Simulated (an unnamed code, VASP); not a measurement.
One calculation of P, two programs

```xyz
4
Lattice="3.2351 0.0000 0.0000 0.0000 34.3516 0.0000 0.0000 0.0000 4.3704" Properties=species:S:1:pos:R:3 pbc="T T T"
P     0.0000   33.2890    2.5317
P     0.0000    1.0627    1.8386
P     1.6176    1.0627    0.3465
P     1.6176   33.2890    4.0238
```

Change from the starting cell: equal strain along all axes, cell held, atoms relaxed: -1.5 %.

Alike in both runs: functional PBEsol; k mesh 8 × 1 × 6; occupations gaussian, width 0.02 eV; no spin polarisation.

The unnamed code relaxed the structure, and its values are those at the end. VASP's run is a single point on that final structure, the one shown.

|  | VASP | unnamed code |
| --- | --- | --- |
| version | VASP 6.6.1 | unnamed code |
| potentials or method | VASP PAW PBE potentials, release 64 (P) | scalar-relativistic, plane waves, PAW |
| plane-wave cutoff (eV) | 520 | 420 |
| valence electrons in the cell | 20 | 20 |

The unnamed code gave:

```
gap on the k mesh at the Fermi level (eV) : 0.54
least direct gap on the mesh (eV)         : 0.54
rms of the force components (eV/Å)        : 0.002
```

Question: What did VASP give for the same quantities?

Answer: gap on the k mesh at the Fermi level (eV): 0.55; least direct gap on the mesh (eV): 0.55; rms of the force components (eV/Å): 0.014.

VASP's potentials were made for PBE, not for PBEsol. The unnamed code's warnings: stress scf threshold loose.

Time and hardware:

- unnamed code: 46 s of wall time on 1 thread of an Intel Xeon Platinum 8259CL (Skylake/Cascade Lake), started by `dft run input.yaml --threads 1 --pin off --max-ram 2560MiB --backend cpu --events-out ev --progress --plain --runs-dir out`.

Each run was timed once on a shared host, so it is rough. The unnamed code's time covers its whole relaxation, of 4 steps. The unnamed code was a development build. These times show the scale of the cost.
